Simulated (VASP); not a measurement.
Set up this calculation in VASP 6.6.1, as the native input.

```
Task                   : single point
Functional             : PBE
Potentials or basis    : VASP PAW PBE potentials, release 64 (O_h, C_h, H_h)
Cutoff                 : 1000 eV
k mesh                 : 1 × 1 × 1
Occupations            : fermi-dirac, width 0.02 eV
Spin                   : no spin polarisation
Dipole correction      : no
Further INCAR settings : ALGO = Normal; EDIFF = 1e-06; NBANDS = 30
```

The structure of H2CO lies in POSCAR:

```
H2CO
1.0
    6.4150690000      0.0000000000      0.0000000000
    0.0000000000      6.4150690000      0.0000000000
    0.0000000000      0.0000000000      6.4150690000
O C H
3 3 6
Direct
    0.7085687579      1.0326133475      0.5980659873
    1.0925309897      0.6516023368      0.7891211781
    0.1285017957      0.8697601493      0.2842613337
    0.5600211050      1.1248334347      0.5703713577
    0.9260578075      0.6106590485      0.8336203445
    0.3014651372      0.8853850504      0.2509237692
    0.0875105826      0.1718616856      0.8874082095
    0.1441764470      0.1281722763      0.7947684504
    0.5454243509      0.2272368017      0.0595477482
    0.5847549136      0.3354138766      0.0374792982
    0.6268964050      0.6176019617      0.3984424984
    0.6024859078      0.5089252308      0.4348996247
```

These files were run (other wordings do the same):

INCAR

```
SYSTEM = H2CO
ALGO     = Normal         ! electronic algorithm
EDIFF    = 1E-6           ! SCF threshold, eV
ENCUT    = 1000           ! plane-wave cutoff, eV
GGA      = PE             ! functional
GGA_COMPAT= .False.      
ISIF     = 2              ! what is computed and relaxed
ISMEAR   = -1             ! smearing method
LASPH    = .True.         ! aspherical terms in the spheres
LCHARG   = .False.        ! write CHGCAR
LREAL    = .False.        ! projectors in reciprocal space
LWAVE    = .False.        ! write WAVECAR
NBANDS   = 30             ! bands
NELM     = 120            ! most SCF steps
PREC     = Accurate       ! precision mode
SIGMA    = 0.02           ! smearing width, eV
```

KPOINTS

```
k-points
0
Gamma
  1 1 1
  0 0 0
```

Potentials or basis: VASP PAW PBE potentials, release 64 (O_h, C_h, H_h).

The run is started by

```sh
$ cat potpaw_PBE.64/O_h/POTCAR potpaw_PBE.64/C_h/POTCAR potpaw_PBE.64/H_h/POTCAR > POTCAR
$ mpirun -np 1 vasp_gam > vasp.out
```

Results of the run:

The pressure is 0.3 GPa and the largest force is 0.143 eV/Å.

Caveat: the k points lie up to 0.98 Å⁻¹ apart, too coarse for converged energies, forces and pressures.

It took 50 s on 1 thread of Intel(R) Xeon(R) Platinum 8488C (Sapphire Rapids) (shared host), peak memory 0.64 GiB.
